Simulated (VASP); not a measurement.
Set up this calculation in VASP 6.6.1, as the native input.

```yaml
Task: single point
Functional: PBEsol
Potentials_or_basis: VASP PAW PBE potentials, release 64 (Co, Si)
Cutoff: 520 eV
k_mesh: 12 × 12 × 10
Occupations: gaussian, width 0.15 eV
Spin: no spin polarisation
Dipole_correction: no
Further_INCAR_settings: ALGO = Fast; EDIFF = 1e-06; NBANDS = 41
```

The structure of Co3Si lies in POSCAR:

```
Co3Si
1.0
    4.8891302239      0.0000000000      0.0000000000
   -2.4445651119      4.2341109763      0.0000000000
    0.0000000000      0.0000000000      3.9040737741
Co Si
6 2
Direct
    0.1664189026      0.3328378052      0.7500000000
    0.6671621948      0.8335810974      0.7500000000
    0.1664189026      0.8335810974      0.7500000000
    0.8335810974      0.6671621948      0.2500000000
    0.3328378052      0.1664189026      0.2500000000
    0.8335810974      0.1664189026      0.2500000000
    0.6666666667      0.3333333333      0.7692107025
    0.3333333333      0.6666666667      0.2692107025
```

This cell differs from its parent crystal: all Si atoms moved +0.075 Å, as atom 7 along Cartesian [0 0 1].

These files were run (other wordings do the same):

INCAR

```
PREC = Accurate
ENCUT = 520
EDIFF = 1E-6
ISMEAR = 0
SIGMA = 0.15
LREAL = F
LASPH = T
NELM = 80
ALGO = Fast
ISIF = 2
LWAVE = F
LCHARG = F
GGA = PS
NBANDS = 41
```

KPOINTS

```
Automatic mesh
0
Gamma
  12 12 10
```

Potentials or basis: VASP PAW PBE potentials, release 64 (Co, Si).

Command:

```sh
$ cat potpaw_PBE.64/Co/POTCAR potpaw_PBE.64/Si/POTCAR > POTCAR
$ mpirun -np 1 vasp_std > vasp.out
```

Results of the run:

```
Pressure               : 0.2 GPa
Largest force          : 0.830 eV/Å
Band gap on the k mesh : zero (bands 31 and 32 overlap by 0.58 eV)
```

Caveat: the cell differs from its parent crystal (all Si atoms moved +0.075 Å, as atom 7 along Cartesian [0 0 1]); the PAW data sets were made with another functional, which shifts forces and pressure a little.

Run time: 13 min on 1 thread of Intel Xeon 8259CL (shared host), peak memory 0.4 GiB.
